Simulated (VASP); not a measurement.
Wanted: the native input for a VASP 6.6.1 run.

| Quantity | Value |
| --- | --- |
| Task | single point |
| Functional | r2SCAN |
| Potentials or basis | VASP PAW PBE potentials, release 64 (W_sv, S) |
| Cutoff | 550 eV |
| k mesh | 12 × 12 × 2 |
| Occupations | gaussian, width 0.05 eV |
| Spin | no spin polarisation |
| Dipole correction | no |
| Further INCAR settings | ALGO = Normal; EDIFF = 1e-06; NBANDS = 20 |

The system is WS2, a slab with vacuum.

```
CELL_PARAMETERS angstrom
2.82322 0.00000 0.00000
-1.41161 2.75491 0.00000
0.00000 0.00000 16.95074
ATOMIC_POSITIONS crystal
W 0.33333 0.66667 0.00000
S 0.66667 0.33333 0.90802
S 0.66667 0.33333 0.09198
```

This cell differs from its parent crystal: strain -0.1125 x Voigt [1, 0, 0, 0, 0, 0].

One way to write it, as run:

POSCAR

```
WS2
1.0
    2.8232221510      0.0000000000      0.0000000000
   -1.4116110755      2.7549094121      0.0000000000
    0.0000000000      0.0000000000     16.9507399585
W S
1 2
Direct
    0.3333333333      0.6666666667      0.0000000000
    0.6666666667      0.3333333333      0.9080224901
    0.6666666667      0.3333333333      0.0919775099
```

INCAR.step1

```
PREC     = Accurate       # precision mode
ENCUT    = 550            # plane-wave cutoff, eV
ISMEAR   = 0              # smearing method
SIGMA    = 0.05           # smearing width, eV
LREAL    = False          # projectors in reciprocal space
LASPH    = True           # aspherical terms in the spheres
NELM     = 120            # most SCF steps
NBANDS   = 20             # bands
GGA      = PE             # functional
ALGO     = Normal         # electronic algorithm
EDIFF    = 1E-5           # SCF threshold, eV
LWAVE    = True           # write WAVECAR
LCHARG   = False          # write CHGCAR
GGA_COMPAT= False
```

INCAR.step2

```
PREC     = Accurate       # precision mode
ENCUT    = 550            # plane-wave cutoff, eV
EDIFF    = 1E-6           # SCF threshold, eV
ISMEAR   = 0              # smearing method
SIGMA    = 0.05           # smearing width, eV
LREAL    = False          # projectors in reciprocal space
LASPH    = True           # aspherical terms in the spheres
NELM     = 120            # most SCF steps
ALGO     = Normal         # electronic algorithm
ISIF     = 2              # what is computed and relaxed
LWAVE    = False          # write WAVECAR
LCHARG   = False          # write CHGCAR
METAGGA  = R2SCAN         # meta-GGA
LMIXTAU  = True         
NBANDS   = 20             # bands
ISTART   = 1            
GGA_COMPAT= False
```

KPOINTS

```
regular mesh
0
Gamma
  12 12 2
```

Potentials or basis: VASP PAW PBE potentials, release 64 (W_sv, S).

The run is started by

```console
$ cat potpaw_PBE.64/W_sv/POTCAR potpaw_PBE.64/S/POTCAR > POTCAR
$ cp INCAR.step1 INCAR
$ mpirun -np 1 vasp_std > vasp.out
$ cp INCAR.step2 INCAR
$ mpirun -np 1 vasp_std > vasp.out
```

It gave:

| Property | Result |
| --- | --- |
| Largest force | 1.713 eV/Å |
| Band gap on the k mesh | 2.02 eV (least direct gap 2.62 eV) |

Caveat: the cell differs from its parent crystal (strain -0.1125 x Voigt [1, 0, 0, 0, 0, 0]); there is no dipole correction, which matters where the two faces differ; the PAW data sets were made with another functional, which shifts forces and pressure a little; spin-orbit coupling is left out, which moves the levels of the heavy elements.

Wall time 22 min on 1 thread of Oxide Virtual Turin-like Processor, on a shared host, peak memory 0.42 GiB.
